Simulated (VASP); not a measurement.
# NaTlTe2: single point with LDA

NaTlTe2:

```xyz
4
Lattice="2.3329 1.3469 8.0188 -2.3329 1.3469 8.0188 0.0000 -2.6938 8.0188" Properties=species:S:1:pos:R:3 pbc="T T T"
Na    2.3329    1.3469    8.1130
Tl    0.0000    0.0000   11.8235
Te    0.0000    0.0000    9.1246
Te    0.0000    0.0000   21.0560
```

* Program: VASP 6.6.1
* Task: single point
* Functional: LDA
* Potentials or basis: VASP PAW LDA potentials, release 64 (Na_pv, Tl_d, Te)
* Cutoff: 520 eV
* k mesh: 6 × 6 × 6
* Occupations: fermi-dirac, width 0.02 eV
* Spin: no spin polarisation
* Dipole correction: no
* Further INCAR settings: ALGO = Normal; EDIFF = 1e-06; NBANDS = 24

```json
{"Pressure": "0.0 GPa", "Largest force": "0.010 eV/Å", "Band gap on the k mesh": "zero (bands 16 and 17 overlap by 0.05 eV)"}
```

Forces in eV/Å, atoms in the order of the input:
```
Na   0.000  0.000 -0.006
Tl   0.000  0.000  0.005
Te   0.000  0.000 -0.010
Te   0.000  0.000  0.010
```

Levels at points of the mesh, in eV from the Fermi level:
```
           k point  band 13  band 14  band 15  band 16  band 17  band 18  band 19  band 20
(0.00, 0.00, 0.00)    -1.36    -0.94    -0.86     0.02     0.02     3.11     3.43     3.43
(0.50, 0.00, 0.00)    -2.20    -2.07    -1.81    -0.40     0.92     3.10     4.33     4.77
(0.50, 0.50, 0.00)    -2.24    -1.89    -1.16    -0.30     0.20     2.18     4.18     4.38
(0.50, 0.50, 0.50)    -1.34    -1.34    -0.17    -0.03    -0.03     3.59     3.59     3.85
```

Run time: 4.4 min on 1 thread of Intel(R) Xeon(R) Platinum 8488C (Sapphire Rapids) (shared host), peak memory 0.48 GiB.

Caveat: spin-orbit coupling is left out, which moves the levels of the heavy elements.
